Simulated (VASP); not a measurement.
Here is a VASP 6.6.1 calculation.

Contents of INCAR:

```
SYSTEM = Fe
PREC = Accurate
ENCUT = 520
EDIFF = 1E-6
ISMEAR = 0
SIGMA = 0.05
LREAL = .FALSE.
LASPH = .TRUE.
NELM = 80
ALGO = Normal
ISIF = 2
LWAVE = .FALSE.
LCHARG = .TRUE.
LELF = .TRUE.
LVHAR = .TRUE.
NBANDS = 10
```

Contents of KPOINTS:

```
Automatic mesh
0
G
  22 22 22
  0 0 0
```

The input POSCAR:

```
Fe
1.0
   -1.3748523950      1.3748523950      1.3748523950
    1.3748523950     -1.3748523950      1.3748523950
    1.3748523950      1.3748523950     -1.3748523950
Fe
1
Direct
    0.0000000000      0.0000000000      0.0000000000
```

Potentials or basis: VASP PAW LDA potentials, release 64 (Fe).

Command:

```sh
$ cat potpaw_LDA.64/Fe/POTCAR > POTCAR
$ mpirun -np 1 vasp_std > vasp.out
```

Problem. Predict the band gap on the k mesh.

Solution. Zero (bands 4 and 5 overlap by 2.16 eV).

Problem. Predict the pressure.

Solution. -16.8 GPa.

Caveat: the cell stands under tension; the run has no spin polarisation. Spin polarisation is off, so any magnetic state and its effect on volume and gap are missing.

The LDA single point behind this took 13 s of wall time on one MPI rank of Intel Xeon 6975P-C (Granite Rapids). The host was shared with other jobs.
